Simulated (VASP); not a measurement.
Set up this calculation in VASP 6.6.1, as the native input.

| Property | Result |
| --- | --- |
| Task | single point |
| Functional | PBEsol |
| Potentials or basis | VASP PAW PBE potentials, release 64 (Mg, H) |
| Cutoff | 600 eV |
| k mesh | 16 × 16 × 16 |
| Occupations | gaussian, width 0.1 eV |
| Spin | no spin polarisation |
| Dipole correction | no |
| Further INCAR settings | ALGO = Normal; EDIFF = 1e-06; NBANDS = 9 |

The structure of MgH2 lies in POSCAR:

```
MgH2
1.0
    0.0000000000      2.4452131162      2.4452131162
    2.4452131162      0.0000000000      2.4452131162
    2.4452131162      2.4452131162      0.0000000000
Mg H
1 2
Direct
    0.0000000000      0.0000000000      0.0000000000
    0.7500000000      0.7500000000      0.7500000000
    0.2500000000      0.2500000000      0.2500000000
```

This cell differs from its parent crystal: strained.

One way to write it, as run:

INCAR

```
SYSTEM = MgH2
PREC = Accurate
ENCUT = 600
EDIFF = 1E-6
ISMEAR = 0
SIGMA = 0.1
LREAL = .FALSE.
LASPH = .TRUE.
NELM = 120
ALGO = Normal
ISIF = 2
LWAVE = .FALSE.
LCHARG = .FALSE.
GGA = PS
NBANDS = 9
GGA_COMPAT = .FALSE.
```

KPOINTS

```
regular mesh
0
G
  16 16 16
  0 0 0
```

Potentials or basis: VASP PAW PBE potentials, release 64 (Mg, H).

The run is started by

```console
$ cat potpaw_PBE.64/Mg/POTCAR potpaw_PBE.64/H/POTCAR > POTCAR
$ mpirun -np 1 vasp_std > vasp.out
```

It gave:

```json
{
 "Pressure": "-5.4 GPa",
 "Band gap on the k mesh": "zero (bands 2 and 3 overlap by 1.38 eV)"
}
```

Caveat: the cell differs from its parent crystal (strained); the cell stands under tension; the PAW data sets were made with another functional, which shifts forces and pressure a little.

Wall time 20 s on 1 thread of Intel Xeon 8481C (shared host), peak memory 0.19 GiB.
